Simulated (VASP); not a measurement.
# Nb2SiO3 (P4mm) in VASP: single point with PBE

Aim: the single point of Nb2SiO3 with PBE.

Everything below comes from runs of VASP 6.6.1. Logs are shortened: lines on timing, memory, paths and dates and some standing lists are left out, and cuts for length are marked.

### 1 The cell of the first run

Symmetry: P4mm, No. 99, tetragonal system. The conventional cell has a = 2.883 Å, b = 2.883 Å, c = 8.126 Å, α = 90.00°, β = 90.00°, γ = 90.00°. Within 2.9 Å of Nb (site symmetry 4mm) lie 5 O at 2.12 to 2.15 Å and 4 Nb at 2.88 Å and 4 Si at 2.88 Å. Within 3.0 Å of Nb (site symmetry 4mm) lie 9 O at 2.27 to 2.78 Å and 1 Si at 2.73 Å and 4 Nb at 2.88 Å. Within 3.5 Å of Si (site symmetry 4mm) lie 5 O at 2.62 to 2.67 Å and 5 Nb at 2.73 to 2.88 Å and 4 Si at 2.88 Å. Within 2.9 Å of O (site symmetry 4mm) lie 5 Nb at 2.15 to 2.37 Å and 9 O at 2.22 to 2.88 Å. Within 2.9 Å of O (site symmetry 4mm) lie 5 O at 2.22 to 2.88 Å and 4 Nb at 2.27 Å and 4 Si at 2.67 Å. Within 2.9 Å of O (site symmetry 4mm) lie 5 Nb at 2.12 to 2.78 Å and 8 O at 2.57 to 2.88 Å and 1 Si at 2.62 Å.

The cell was generated, and may not be a known phase.

### 2 Single point, PBE

INCAR

```
ALGO = Normal ; EDIFF = 1E-6
ENCUT = 600 ; GGA = PE
GGA_COMPAT = False ; ISIF = 2
ISMEAR = 0 ; LASPH = True
LCHARG = True ; LELF = True
LREAL = False ; LVHAR = True
LWAVE = False ; NBANDS = 33
NELM = 120 ; PREC = Accurate
SIGMA = 0.15
```

KPOINTS

```
k-points
0
Gamma
  4 4 2
```

POSCAR

```
Nb2SiO3
1.0
    2.8825882195      0.0000000000      0.0000000000
    0.0000000000      2.8825882195      0.0000000000
    0.0000000000      0.0000000000      8.1259705073
Nb Si O
2 1 3
Direct
    0.0000000000      0.0000000000     -0.0774361417
    0.5000000000      0.5000000000      0.5092662168
    0.5000000000      0.5000000000      0.1735943373
    0.0000000000      0.0000000000      0.6584171817
    0.0000000000      0.0000000000      0.3853819247
    0.5000000000      0.5000000000      0.8507764913
```

Potentials or basis: VASP PAW PBE potentials, release 64 (Nb_sv, Si, O).

Run with:

```
$ cat potpaw_PBE.64/Nb_sv/POTCAR potpaw_PBE.64/Si/POTCAR potpaw_PBE.64/O/POTCAR > POTCAR
$ mpirun -np 1 vasp_std > vasp.out
```

OUTCAR:

```text
EDIFF = 1E-6
   ENCUT = 600
   GGA = PE
   ISIF = 2
   ISMEAR = 0
   LASPH = True
   LREAL = False
   NELM = 120
   PREC = Accurate

 ion  position               nearest neighbor table
   1  0.000  0.000  0.923-   6 2.12   6 2.12   6 2.12   6 2.12   4 2.15   3 2.88   3 2.88   3 2.88
                             3 2.88
   2  0.500  0.500  0.509-   5 2.27   5 2.27   5 2.27   5 2.27   4 2.37   4 2.37   4 2.37   4 2.37
                             3 2.73
   3  0.500  0.500  0.174-   2 2.73   1 2.88   1 2.88   1 2.88   1 2.88
   4  0.000  0.000  0.658-   1 2.15   2 2.37   2 2.37   2 2.37   2 2.37
   5  0.000  0.000  0.385-   2 2.27   2 2.27   2 2.27   2 2.27
   6  0.500  0.500  0.851-   1 2.12   1 2.12   1 2.12   1 2.12

  LATTYP: Found a simple tetragonal cell.
 ALAT       =     2.8825882195
 C/A-ratio  =     2.8189841519

  Lattice vectors:

 A1 = (   2.8825882195,   0.0000000000,   0.0000000000)
 A2 = (   0.0000000000,   2.8825882195,   0.0000000000)
 A3 = (   0.0000000000,   0.0000000000,   8.1259705073)

Analysis of symmetry for initial positions (statically):
=====================================================================
 Subroutine PRICEL returns:
 Original cell was already a primitive cell.

 Routine SETGRP: Setting up the symmetry group for a
 simple tetragonal supercell.

 Subroutine GETGRP returns: Found  8 space group operations
 (whereof  8 operations were pure point group operations)
 out of a pool of 16 trial point group operations.

The static configuration has the point symmetry C_4v.

Analysis of symmetry for dynamics (positions and initial velocities):
=====================================================================
 Subroutine PRICEL returns:
 Original cell was already a primitive cell.

 Routine SETGRP: Setting up the symmetry group for a
 simple tetragonal supercell.

 Subroutine GETGRP returns: Found  8 space group operations
 (whereof  8 operations were pure point group operations)
 out of a pool of 16 trial point group operations.

The dynamic configuration has the point symmetry C_4v.

 Subroutine INISYM returns: Found  8 space group operations
 (whereof  8 operations are pure point group operations),
 and found     1 'primitive' translations

----------------------------------------------------------------------------------------

                                     Primitive cell

  volume of cell :      67.5212

  direct lattice vectors                    reciprocal lattice vectors
     2.882588220  0.000000000  0.000000000     0.346910458  0.000000000  0.000000000
     0.000000000  2.882588220  0.000000000     0.000000000  0.346910458  0.000000000
     0.000000000  0.000000000  8.125970507     0.000000000  0.000000000  0.123062224

  length of vectors
     2.882588220  2.882588220  8.125970507     0.346910458  0.346910458  0.123062224

  position of ions in fractional coordinates (direct lattice)
     0.000000000  0.000000000  0.922563858
     0.500000000  0.500000000  0.509266217
     0.500000000  0.500000000  0.173594337
     0.000000000  0.000000000  0.658417182
     0.000000000  0.000000000  0.385381925
     0.500000000  0.500000000  0.850776491

  ion indices of the primitive-cell ions
   primitive index   ion index
                 1           1
                 2           2
                 3           3
                 4           4
                 5           5
                 6           6

----------------------------------------------------------------------------------------

 KPOINTS: k-points

Automatic generation of k-mesh.
 Grid dimensions read from file:
 generate k-points for:    4    4    2

 Generating k-lattice:

  Cartesian coordinates                     Fractional coordinates (reciprocal lattice)
     0.086727615  0.000000000  0.000000000     0.250000000  0.000000000  0.000000000
     0.000000000  0.086727615  0.000000000     0.000000000  0.250000000  0.000000000
     0.000000000  0.000000000  0.061531112     0.000000000  0.000000000  0.500000000

  Length of vectors
     0.086727615  0.086727615  0.061531112

  Shift w.r.t. Gamma in fractional coordinates (k-lattice)
     0.000000000  0.000000000  0.000000000

 Subroutine IBZKPT returns following result:
 ===========================================

 Found     12 irreducible k-points:

 Following reciprocal coordinates:
            Coordinates               Weight
  0.000000  0.000000  0.000000      1.000000
  0.250000  0.000000  0.000000      4.000000
  0.500000  0.000000  0.000000      2.000000
  0.250000  0.250000  0.000000      4.000000
  0.500000  0.250000  0.000000      4.000000
  0.500000  0.500000  0.000000      1.000000
  0.000000  0.000000  0.500000      1.000000
  0.250000  0.000000  0.500000      4.000000
  0.500000  0.000000  0.500000      2.000000
  0.250000  0.250000  0.500000      4.000000
  0.500000  0.250000  0.500000      4.000000
  0.500000  0.500000  0.500000      1.000000
   k-points           NKPTS =     12   k-points in BZ     NKDIM =     12   number of bands    NBANDS=     33
   number of dos      NEDOS =    301   number of ions     NIONS =      6
   total plane-waves  NPLWV =  40320
   dimension x,y,z NGX =    24 NGY =   24 NGZ =   70
   dimension x,y,z NGXF=    48 NGYF=   48 NGZF=  140
   ions per type =               2   1   3
   NGX,Y,Z   is equivalent  to a cutoff of  13.84, 13.84, 14.32 a.u.
   NGXF,Y,Z  is equivalent  to a cutoff of  27.68, 27.68, 28.64 a.u.
 SYSTEM =  unknown system
   PREC   = accura    normal or accurate (medium, high low for compatibility)
   ISTART =      0    job   : 0-new  1-cont  2-samecut
   ICHARG =      2    charge: 1-file 2-atom 10-const
   ISPIN  =      1    spin polarized calculation?
   LNONCOLLINEAR =      F non collinear calculations
   LSORBIT =      F    spin-orbit coupling
   LASPH  =      T    aspherical Exc in radial PAW
   ENCUT  =  600.0 eV  44.10 Ry    6.64 a.u.   5.76  5.76 16.23*2*pi/ulx,y,z
   NELM   =    120;   NELMIN=  2; NELMDL= -5     # of ELM steps
   EDIFF  = 0.1E-05   stopping-criterion for ELM
   LREAL  =      F    real-space projection
   EDIFFG = 0.1E-04   stopping-criterion for IOM
   NSW    =      0    number of steps for IOM
   IBRION =     -1    ionic relax: 0-MD 1-quasi-New 2-CG
   NFREE  =      0    steps in history (QN), initial steepest desc. (CG)
   ISIF   =      2    stress and relaxation
   ISYM   =      2    0-nonsym 1-usesym 2-fastsym
   POTIM  = 0.5000    time-step for ionic-motion
   TEBEG  =    0.0;   TEEND  =   0.0 temperature during run
   PSTRESS=    0.0 pullay stress
   NELECT =      48.0000    total number of electrons
   NUPDOWN=      -1.0000    fix difference up-down
   EMIN   =  10.00;   EMAX   =-10.00  energy-range for DOS
   EFERMI =   0.00;   METHOD = LEGACY
   ISMEAR =     0;   SIGMA  =   0.15  broadening in eV -4-tet -1-fermi 0-gaus
   EFERMI_NEDOS =   21; number of points for ismear=-14 and -15
   IALGO  =     38    algorithm
   IMIX   =      4    mixing-type and parameters
     AMIX     =   0.40;   BMIX     =  1.00
     AMIX_MAG =   1.60;   BMIX_MAG =  1.00
  volume/ion in A,a.u.               =      11.25        75.94
  Fermi-wavevector in a.u.,A,eV,Ry     =   1.461084  2.761048 29.045248  2.134766
  Thomas-Fermi vector in A             =   2.577457
   LORBIT       =      0    0 simple, 1 ext, 2 COOP (PROOUT), +10 PAW based schemes
   GGA     = PE    functional components
   LHFCALC =     F    Hartree Fock is set to
   AEXX    =    0.0000 exact exchange contribution
   IVDW    =     0    specifies the selected vdW correction
   LEPSILON=     F    determine dielectric tensor
   LRPA    =     F    only Hartree local field effects (RPA)
 non-spin polarized calculation
 Gauss-broadening in eV      SIGMA  =   0.15
  energy-cutoff  :      600.00
  volume of cell :       67.52
 maximum number of plane-waves:      2280
 NGX is ok and might be reduce to    24

 number of electron      48.0000003 magnetization

 Free energy of the ion-electron system (eV)
  ---------------------------------------------------
  ext. energy  EPLUGINS =         0.00000000
  ---------------------------------------------------
  free energy    TOTEN  =       -49.13260371 eV

  energy without entropy =      -49.09180305  energy(sigma->0) =      -49.11220338

 E-fermi :  10.9989     XC(G=0): -12.4072

 val. band max:       10.9728151031   @ k =   0.2500   0.2500   0.0000
 cond. band min:      11.0734166051   @ k =   0.2500   0.2500   0.5000
 fundamental gap:      0.1006015020
 Fermi energy:        10.9988973457

 k-point     1 :       0.0000    0.0000    0.0000
  band No.  band energies     occupation
      1     -45.6291      2.00000
      2     -45.3932      2.00000
      3     -21.7548      2.00000
      4     -21.5028      2.00000
      5     -21.1989      2.00000
      6     -21.1989      2.00000
[... 25 lines left out ...]
     32      14.2559      0.00000
     33      15.8269      0.00000

 k-point     2 :       0.2500    0.0000    0.0000
  band No.  band energies     occupation
      1     -45.5794      2.00000
      2     -45.3390      2.00000
      3     -21.7159      2.00000
      4     -21.7037      2.00000
      5     -21.6494      2.00000
      6     -21.4255      2.00000
[... 25 lines left out ...]
     32      14.8159      0.00000
     33      14.9886      0.00000
[... 322 lines left out ...]
     32      15.0256      0.00000
     33      15.0370      0.00000

 k-point    12 :       0.5000    0.5000    0.5000
  band No.  band energies     occupation
      1     -45.4348      2.00000
      2     -45.1825      2.00000
      3     -21.9505      2.00000
      4     -21.9505      2.00000
      5     -21.8813      2.00000
      6     -21.8813      2.00000
[... 25 lines left out ...]
     32      15.0900      0.00000
     33      15.1665      0.00000

------------------------ aborting loop because EDIFF is reached ----------------------------------------

  FORCE on cell =-STRESS in cart. coord.  units (eV):
  Direction    XX          YY          ZZ          XY          YZ          ZX
  --------------------------------------------------------------------------------------
  -------------------------------------------------------------------------------------
  Total       -0.2475482     -0.2475482     -0.0825033      0.0000000      0.0000000      0.0000000
  in kB       -5.8739444     -5.8739444     -1.9576779      0.0000000      0.0000000      0.0000000
  external PRESSURE =      -4.5685222 kB  Pullay stress =       0.0000000 kB

 VOLUME and BASIS-vectors are now :
 -----------------------------------------------------------------------------
  energy-cutoff  :      600.00
  volume of cell :       67.52
      direct lattice vectors                 reciprocal lattice vectors
     2.882588220  0.000000000  0.000000000     0.346910458  0.000000000  0.000000000
     0.000000000  2.882588220  0.000000000     0.000000000  0.346910458  0.000000000
     0.000000000  0.000000000  8.125970507     0.000000000  0.000000000  0.123062224

 POSITION                                       TOTAL-FORCE (eV/Angst)
 -----------------------------------------------------------------------------------
      0.00000      0.00000      7.49673         0.000000      0.000000      0.010625
      1.44129      1.44129      4.13828        -0.000000      0.000000     -0.014753
      1.44129      1.44129      1.41062        -0.000000     -0.000000     -0.017868
      0.00000      0.00000      5.35028        -0.000000      0.000000     -0.026678
      0.00000      0.00000      3.13160        -0.000000      0.000000      0.017355
      1.44129      1.44129      6.91338        -0.000000     -0.000000      0.031318
 -----------------------------------------------------------------------------------
    total drift:                                0.000000     -0.000000      0.000162

  FREE ENERGIE OF THE ION-ELECTRON SYSTEM (eV)
  ---------------------------------------------------
  free  energy   TOTEN  =       -49.1326037121 eV

  energy  without entropy=      -49.0918030502  energy(sigma->0) =      -49.11220338
```

It took 60 s on 1 thread of Intel Xeon (Emerald Rapids), shared host; peak memory 0.2 GiB.

What came out:

- Free energy: -49.1326 eV
- Pressure: -0.5 GPa
- Largest force: 0.031 eV/Å
- Band gap on the k mesh: zero (bands 24 and 25 overlap by 0.78 eV)

Forces on the atoms (eV/Å):
```
Nb   0.000  0.000  0.011
Nb   0.000  0.000 -0.015
Si   0.000  0.000 -0.018
O    0.000  0.000 -0.027
O    0.000  0.000  0.017
O    0.000  0.000  0.031
```

Stress tensor (GPa, compression positive):
```
-0.59  0.00  0.00
 0.00 -0.59  0.00
 0.00  0.00 -0.20
```

Caveat: the k points lie up to 0.54 Å⁻¹ apart, too coarse for converged energies and pressures of a metal.

The gap in the log of VASP goes by the Fermi energy; the results here count the filled bands.